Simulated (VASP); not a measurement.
# MgO (rocksalt type) (Fm-3m) in VASP: notebook

The runs below take MgO (rocksalt type) through electric field gradients, with LDA, PBE.

Program: VASP 6.6.1. These are calculated values, not measurements. Logs are shortened: lines on timing, memory, paths and dates and some standing lists are left out, and cuts for length are marked.

## (1) The cell of the first run

The structure is cubic, space group Fm-3m (No. 225). The conventional cell has a = 4.254 Å, b = 4.254 Å, c = 4.254 Å, α = 90.00°, β = 90.00°, γ = 90.00°. Within 2.8 Å of Mg (site symmetry m-3m) lie 6 O at 2.13 Å. O (site symmetry m-3m) has 6 Mg at 2.13 Å within 2.8 Å.

## (2) Electric field gradients, LDA

INCAR

```
SYSTEM = MgO
PREC = Accurate
ENCUT = 520
EDIFF = 1E-8
ISMEAR = -1
SIGMA = 0.05
LREAL = .False.
LASPH = .True.
NELM = 60
ALGO = Normal
ISIF = 2
LWAVE = .False.
LCHARG = .False.
GGA = CA
LEFG = .True.
NBANDS = 11
```

KPOINTS

```
regular mesh
0
Gamma
  16 16 16
  0 0 0
```

POSCAR

```
MgO
1.0
    0.0000000000      2.1269184909      2.1269184909
    2.1269184909      0.0000000000      2.1269184909
    2.1269184909      2.1269184909      0.0000000000
Mg O
1 1
Direct
    0.0000000000      0.0000000000      0.0000000000
    0.5000000000      0.5000000000      0.5000000000
```

Potentials or basis: VASP PAW LDA potentials, release 64 (Mg, O).

On the command line:

```sh
> cat potpaw_LDA.64/Mg/POTCAR potpaw_LDA.64/O/POTCAR > POTCAR
> mpirun -np 1 vasp_std > vasp.out
```

OUTCAR:

```text
SYSTEM = MgO
   PREC = Accurate
   ENCUT = 520
   EDIFF = 1E-8
   ISMEAR = -1
   LREAL = .False.
   LASPH = .True.
   NELM = 60
   ISIF = 2
   GGA = CA

 ion  position               nearest neighbor table
   1  0.000  0.000  0.000-   2 2.13   2 2.13   2 2.13   2 2.13   2 2.13   2 2.13
   2  0.500  0.500  0.500-   1 2.13   1 2.13   1 2.13   1 2.13   1 2.13   1 2.13

  LATTYP: Found a face centered cubic cell.
 ALAT       =     4.2538369818

  Lattice vectors:

 A1 = (   0.0000000000,   2.1269184909,   2.1269184909)
 A2 = (   2.1269184909,   0.0000000000,   2.1269184909)
 A3 = (   2.1269184909,   2.1269184909,   0.0000000000)

Analysis of symmetry for initial positions (statically):
=====================================================================
 Subroutine PRICEL returns:
 Original cell was already a primitive cell.

 Routine SETGRP: Setting up the symmetry group for a
 face centered cubic supercell.

 Subroutine GETGRP returns: Found 48 space group operations
 (whereof 48 operations were pure point group operations)
 out of a pool of 48 trial point group operations.

The static configuration has the point symmetry O_h .

Analysis of symmetry for dynamics (positions and initial velocities):
=====================================================================
 Subroutine PRICEL returns:
 Original cell was already a primitive cell.

 Routine SETGRP: Setting up the symmetry group for a
 face centered cubic supercell.

 Subroutine GETGRP returns: Found 48 space group operations
 (whereof 48 operations were pure point group operations)
 out of a pool of 48 trial point group operations.

The dynamic configuration has the point symmetry O_h .

 Subroutine INISYM returns: Found 48 space group operations
 (whereof 48 operations are pure point group operations),
 and found     1 'primitive' translations

----------------------------------------------------------------------------------------

                                     Primitive cell

  volume of cell :      19.2434

  direct lattice vectors                    reciprocal lattice vectors
     0.000000000  2.126918491  2.126918491    -0.235081881  0.235081881  0.235081881
     2.126918491  0.000000000  2.126918491     0.235081881 -0.235081881  0.235081881
[... 128 lines left out ...]
  free energy    TOTEN  =       -13.39112491 eV

  energy without entropy =      -13.39112491  energy(sigma->0) =      -13.39112491

 E-fermi :   3.7235     XC(G=0): -11.4497

 val. band max:        2.6594976163   @ k =   0.0000   0.0000   0.0000
 cond. band min:       7.0328554098   @ k =   0.0000   0.0000   0.0000
 fundamental gap:      4.3733577935
 Fermi energy:         3.7235384689

 k-point     1 :       0.0000    0.0000    0.0000
  band No.  band energies     occupation
      1     -14.1903      2.00000
      2       2.6595      2.00000
      3       2.6595      2.00000
      4       2.6595      2.00000
      5       7.0329      0.00000
      6      18.0236      0.00000
      7      18.0236      0.00000
      8      18.0236      0.00000
      9      21.9717      0.00000
     10      23.5784      0.00000
     11      23.5784      0.00000
[... 309 lines left out ...]
 k-point    24 :      -0.0625    0.0625    0.0000
  band No.  band energies     occupation
      1     -14.0813      2.00000
      2       2.0116      2.00000
      3       2.5332      2.00000
      4       2.6153      2.00000
      5       7.6903      0.00000
      6      16.7629      0.00000
      7      18.2307      0.00000
      8      18.2800      0.00000
      9      22.3395      0.00000
     10      23.1595      0.00000
     11      23.6538      0.00000

 [... further k-points ...]
[... 5 lines left out ...]
  --------------------------------------------------------------------------------------
  -------------------------------------------------------------------------------------
  Total       -1.4163225     -1.4163225     -1.4163225      0.0000000      0.0000000     -0.0000000
  in kB     -117.9207390   -117.9207390   -117.9207390      0.0000000      0.0000000     -0.0000000
  external PRESSURE =    -117.9207390 kB  Pullay stress =       0.0000000 kB

 VOLUME and BASIS-vectors are now :
 -----------------------------------------------------------------------------
  energy-cutoff  :      520.00
  volume of cell :       19.24
      direct lattice vectors                 reciprocal lattice vectors
     0.000000000  2.126918491  2.126918491    -0.235081881  0.235081881  0.235081881
     2.126918491  0.000000000  2.126918491     0.235081881 -0.235081881  0.235081881
     2.126918491  2.126918491  0.000000000     0.235081881  0.235081881 -0.235081881

 POSITION                                       TOTAL-FORCE (eV/Angst)
 -----------------------------------------------------------------------------------
      0.00000      0.00000      0.00000         0.000000      0.000000      0.000000
      2.12692      2.12692      2.12692        -0.000000     -0.000000      0.000000
 -----------------------------------------------------------------------------------
    total drift:                               -0.000000     -0.000000      0.000000

  FREE ENERGIE OF THE ION-ELECTRON SYSTEM (eV)
  ---------------------------------------------------
  free  energy   TOTEN  =       -13.3911249051 eV

  energy  without entropy=      -13.3911249051  energy(sigma->0) =      -13.39112491

 Electric field gradients (V/A^2)
---------------------------------------------------------------------
 ion       V_xx      V_yy      V_zz      V_xy      V_xz      V_yz
---------------------------------------------------------------------
   1      -0.000    -0.000     0.000     0.000     0.000     0.000
   2       0.000     0.000    -0.000    -0.002    -0.002    -0.002
---------------------------------------------------------------------

 Electric field gradients after diagonalization (V/A^2)
 (convention: |V_zz| > |V_xx| > |V_yy|)
----------------------------------------------------------------------
 ion       V_xx      V_yy      V_zz     asymmetry (V_yy - V_xx)/ V_zz
----------------------------------------------------------------------
   1      -0.000    -0.000     0.000       0.000
   2       0.002     0.002    -0.005       0.000
----------------------------------------------------------------------

           NMR quadrupolar parameters

 Cq : quadrupolar parameter    Cq=e*Q*V_zz/h
 eta: asymmetry parameters     (V_yy - V_xx)/ V_zz
 Q  : nuclear electric quadrupole moment in mb (millibarn)
----------------------------------------------------------------------
 ion       Cq(MHz)       eta       Q (mb)
----------------------------------------------------------------------
   1       0.000       0.000       1.000
   2      -0.000       0.000       1.000
----------------------------------------------------------------------
```

stdout:

```text
POSCAR found type information on POSCAR MgO
 POSCAR found :  2 types and       2 ions
 scaLAPACK will be used
 LDA part: xc-table for (Slater(with rela. corr.)+CA(PZ))
 , standard interpolation
 POSCAR, INCAR and KPOINTS ok, starting setup
 FFT: planning ... GRIDC
 FFT: planning ... GRID_SOFT
 FFT: planning ... GRID
 WAVECAR not read
 entering main loop
ion   1

ion   2
```

Wall time 11 s (1 thread of Intel Xeon 6975P-C (Granite Rapids), shared host); peak memory 0.15 GiB.

What came out:

```
Free energy            : -13.3911 eV
Pressure               : -11.8 GPa
Band gap on the k mesh : 4.37 eV, direct
```

Caveat: without QUAD_EFG the Cq values of the log hold for a quadrupole moment of 1 mb, not for the nuclei. A k mesh can miss the band edges.

## (3) Electric field gradients, PBE (volume scaled by 0.9405)

INCAR

```
SYSTEM = MgO
  PREC = Accurate
  ENCUT = 520
  EDIFF = 1E-8
  ISMEAR = -1
  SIGMA = 0.05
  LREAL = .False.
  LASPH = .True.
  NELM = 80
  ALGO = Normal
  ISIF = 2
  LWAVE = .False.
  LCHARG = .False.
  GGA = PE
  LEFG = .True.
  NBANDS = 11
```

KPOINTS

```
Automatic mesh
0
Gamma
  16 16 16
  0 0 0
```

POSCAR

```
MgO
1.0
    0.0000000000      2.0838691604      2.0838691604
    2.0838691604      0.0000000000      2.0838691604
    2.0838691604      2.0838691604      0.0000000000
Mg O
1 1
Direct
    0.0000000000      0.0000000000      0.0000000000
    0.5000000000      0.5000000000      0.5000000000
```

Potentials or basis: VASP PAW PBE potentials, release 64 (Mg, O).

On the command line:

```sh
> cat potpaw_PBE.64/Mg/POTCAR potpaw_PBE.64/O/POTCAR > POTCAR
> mpirun -np 1 vasp_std > vasp.out
```

OUTCAR:

```text
SYSTEM = MgO
   PREC = Accurate
   ENCUT = 520
   EDIFF = 1E-8
   ISMEAR = -1
   LREAL = .False.
   LASPH = .True.
   NELM = 80
   ISIF = 2
   GGA = PE

 ion  position               nearest neighbor table
   1  0.000  0.000  0.000-   2 2.08   2 2.08   2 2.08   2 2.08   2 2.08   2 2.08
   2  0.500  0.500  0.500-   1 2.08   1 2.08   1 2.08   1 2.08   1 2.08   1 2.08

  LATTYP: Found a face centered cubic cell.
 ALAT       =     4.1677383208

  Lattice vectors:

 A1 = (   0.0000000000,   2.0838691604,   2.0838691604)
 A2 = (   2.0838691604,   0.0000000000,   2.0838691604)
 A3 = (   2.0838691604,   2.0838691604,   0.0000000000)

Analysis of symmetry for initial positions (statically):
=====================================================================
 Subroutine PRICEL returns:
 Original cell was already a primitive cell.

 Routine SETGRP: Setting up the symmetry group for a
 face centered cubic supercell.

 Subroutine GETGRP returns: Found 48 space group operations
 (whereof 48 operations were pure point group operations)
 out of a pool of 48 trial point group operations.

The static configuration has the point symmetry O_h .

Analysis of symmetry for dynamics (positions and initial velocities):
=====================================================================
 Subroutine PRICEL returns:
 Original cell was already a primitive cell.

 Routine SETGRP: Setting up the symmetry group for a
 face centered cubic supercell.

 Subroutine GETGRP returns: Found 48 space group operations
 (whereof 48 operations were pure point group operations)
 out of a pool of 48 trial point group operations.

The dynamic configuration has the point symmetry O_h .

 Subroutine INISYM returns: Found 48 space group operations
 (whereof 48 operations are pure point group operations),
 and found     1 'primitive' translations

----------------------------------------------------------------------------------------

                                     Primitive cell

  volume of cell :      18.0984

  direct lattice vectors                    reciprocal lattice vectors
     0.000000000  2.083869160  2.083869160    -0.239938289  0.239938289  0.239938289
     2.083869160  0.000000000  2.083869160     0.239938289 -0.239938289  0.239938289
     2.083869160  2.083869160  0.000000000     0.239938289  0.239938289 -0.239938289

  length of vectors
     2.947036029  2.947036029  2.947036029     0.415585307  0.415585307  0.415585307

  position of ions in fractional coordinates (direct lattice)
     0.000000000  0.000000000  0.000000000
     0.500000000  0.500000000  0.500000000

  ion indices of the primitive-cell ions
   primitive index   ion index
                 1           1
                 2           2

----------------------------------------------------------------------------------------

 KPOINTS: Automatic mesh

Automatic generation of k-mesh.
 Grid dimensions read from file:
 generate k-points for:   16   16   16

 Generating k-lattice:
[... 72 lines left out ...]
   PSTRESS=    0.0 pullay stress
   NELECT =       8.0000    total number of electrons
   NUPDOWN=      -1.0000    fix difference up-down
   EMIN   =  10.00;   EMAX   =-10.00  energy-range for DOS
   EFERMI =   0.00;   METHOD = LEGACY
   ISMEAR =    -1;   SIGMA  =   0.05  broadening in eV -4-tet -1-fermi 0-gaus
   EFERMI_NEDOS =   21; number of points for ismear=-14 and -15
   IALGO  =     38    algorithm
   IMIX   =      4    mixing-type and parameters
     AMIX     =   0.40;   BMIX     =  1.00
     AMIX_MAG =   1.60;   BMIX_MAG =  1.00
  volume/ion in A,a.u.               =       9.05        61.07
  Fermi-wavevector in a.u.,A,eV,Ry     =   1.247071  2.356622 21.159578  1.555185
  Thomas-Fermi vector in A             =   2.381219
   LORBIT       =      0    0 simple, 1 ext, 2 COOP (PROOUT), +10 PAW based schemes
   GGA     = PE    functional components
   LHFCALC =     F    Hartree Fock is set to
   AEXX    =    0.0000 exact exchange contribution
   IVDW    =     0    specifies the selected vdW correction
   LEPSILON=     F    determine dielectric tensor
   LRPA    =     F    only Hartree local field effects (RPA)
 non-spin polarized calculation
  energy-cutoff  :      520.00
  volume of cell :       18.10
 maximum number of plane-waves:       531
 NGX is ok and might be reduce to    24
   NGX = 11   NGY = 11   NGZ = 11

 number of electron       8.0000001 magnetization

 Free energy of the ion-electron system (eV)
  ---------------------------------------------------
  ext. energy  EPLUGINS =         0.00000000
  ---------------------------------------------------
  free energy    TOTEN  =       -11.88026103 eV

  energy without entropy =      -11.88026103  energy(sigma->0) =      -11.88026103

 E-fermi :   4.3937     XC(G=0): -11.2300

 val. band max:        3.4293355106   @ k =   0.0000   0.0000   0.0000
 cond. band min:       8.4709394776   @ k =   0.0000   0.0000   0.0000
 fundamental gap:      5.0416039669
 Fermi energy:         4.3936518601

 k-point     1 :       0.0000    0.0000    0.0000
  band No.  band energies     occupation
      1     -14.0002      2.00000
      2       3.4293      2.00000
      3       3.4293      2.00000
      4       3.4293      2.00000
      5       8.4709      0.00000
      6      19.4086      0.00000
      7      19.4086      0.00000
      8      19.4086      0.00000
      9      23.4099      0.00000
     10      25.2217      0.00000
     11      25.2217      0.00000
[... 309 lines left out ...]
 k-point    24 :      -0.0625    0.0625    0.0000
  band No.  band energies     occupation
      1     -13.8838      2.00000
      2       2.7790      2.00000
      3       3.2961      2.00000
      4       3.3790      2.00000
      5       9.1253      0.00000
      6      18.0958      0.00000
      7      19.6699      0.00000
      8      19.6762      0.00000
      9      24.1246      0.00000
     10      24.9001      0.00000
     11      25.2340      0.00000

 [... further k-points ...]
[... 5 lines left out ...]
  --------------------------------------------------------------------------------------
  -------------------------------------------------------------------------------------
  Total        1.0914113      1.0914113      1.0914113      0.0000000     -0.0000000     -0.0000000
  in kB       96.6179176     96.6179176     96.6179176      0.0000000     -0.0000000     -0.0000000
  external PRESSURE =      96.6179176 kB  Pullay stress =       0.0000000 kB

 VOLUME and BASIS-vectors are now :
 -----------------------------------------------------------------------------
  energy-cutoff  :      520.00
  volume of cell :       18.10
      direct lattice vectors                 reciprocal lattice vectors
     0.000000000  2.083869160  2.083869160    -0.239938289  0.239938289  0.239938289
     2.083869160  0.000000000  2.083869160     0.239938289 -0.239938289  0.239938289
     2.083869160  2.083869160  0.000000000     0.239938289  0.239938289 -0.239938289

 POSITION                                       TOTAL-FORCE (eV/Angst)
 -----------------------------------------------------------------------------------
      0.00000      0.00000      0.00000         0.000000      0.000000      0.000000
      2.08387      2.08387      2.08387        -0.000000     -0.000000      0.000000
 -----------------------------------------------------------------------------------
    total drift:                               -0.000000     -0.000000      0.000000

  FREE ENERGIE OF THE ION-ELECTRON SYSTEM (eV)
  ---------------------------------------------------
  free  energy   TOTEN  =       -11.8802610308 eV

  energy  without entropy=      -11.8802610308  energy(sigma->0) =      -11.88026103

 Electric field gradients (V/A^2)
---------------------------------------------------------------------
 ion       V_xx      V_yy      V_zz      V_xy      V_xz      V_yz
---------------------------------------------------------------------
   1      -0.000     0.000     0.000    -0.000    -0.000    -0.000
   2      -0.000    -0.000     0.000    -0.002    -0.002    -0.002
---------------------------------------------------------------------

 Electric field gradients after diagonalization (V/A^2)
 (convention: |V_zz| > |V_xx| > |V_yy|)
----------------------------------------------------------------------
 ion       V_xx      V_yy      V_zz     asymmetry (V_yy - V_xx)/ V_zz
----------------------------------------------------------------------
   1       0.000     0.000    -0.000       0.000
   2       0.002     0.002    -0.003       0.000
----------------------------------------------------------------------

           NMR quadrupolar parameters

 Cq : quadrupolar parameter    Cq=e*Q*V_zz/h
 eta: asymmetry parameters     (V_yy - V_xx)/ V_zz
 Q  : nuclear electric quadrupole moment in mb (millibarn)
----------------------------------------------------------------------
 ion       Cq(MHz)       eta       Q (mb)
----------------------------------------------------------------------
   1      -0.000       0.000       1.000
   2      -0.000       0.000       1.000
----------------------------------------------------------------------
```

stdout:

```text
POSCAR found type information on POSCAR MgO
 POSCAR found :  2 types and       2 ions
 scaLAPACK will be used
 LDA part: xc-table for (Slater+PW92), standard interpolation
 POSCAR, INCAR and KPOINTS ok, starting setup
 FFT: planning ... GRIDC
 FFT: planning ... GRID_SOFT
 FFT: planning ... GRID
 WAVECAR not read
 entering main loop
ion   1

ion   2
```

Wall time 15 s (1 thread of Intel Xeon 6975P-C, shared host); peak memory 0.17 GiB.

Results:

| Quantity | Value |
| --- | --- |
| Free energy | -11.8803 eV |
| Pressure | 9.7 GPa |
| Band gap on the k mesh | 5.04 eV, direct |

Levels at points of the mesh, in eV from the valence-band top:
| k point | band 2 | band 3 | band 4 | band 5 | band 6 | band 7 |
| --- | --- | --- | --- | --- | --- | --- |
| (0.00, 0.00, 0.00) | 0.00 | 0.00 | 0.00 | 5.04 | 15.98 | 15.98 |
| (0.50, 0.00, 0.00) | -4.76 | -0.69 | -0.69 | 8.10 | 12.97 | 16.64 |
| (0.50, 0.50, 0.00) | -4.22 | -1.39 | -1.39 | 9.16 | 10.32 | 13.44 |

Caveat: without QUAD_EFG the Cq values of the log hold for a quadrupole moment of 1 mb, not for the nuclei.

(Part 1 of 3 ends here.)
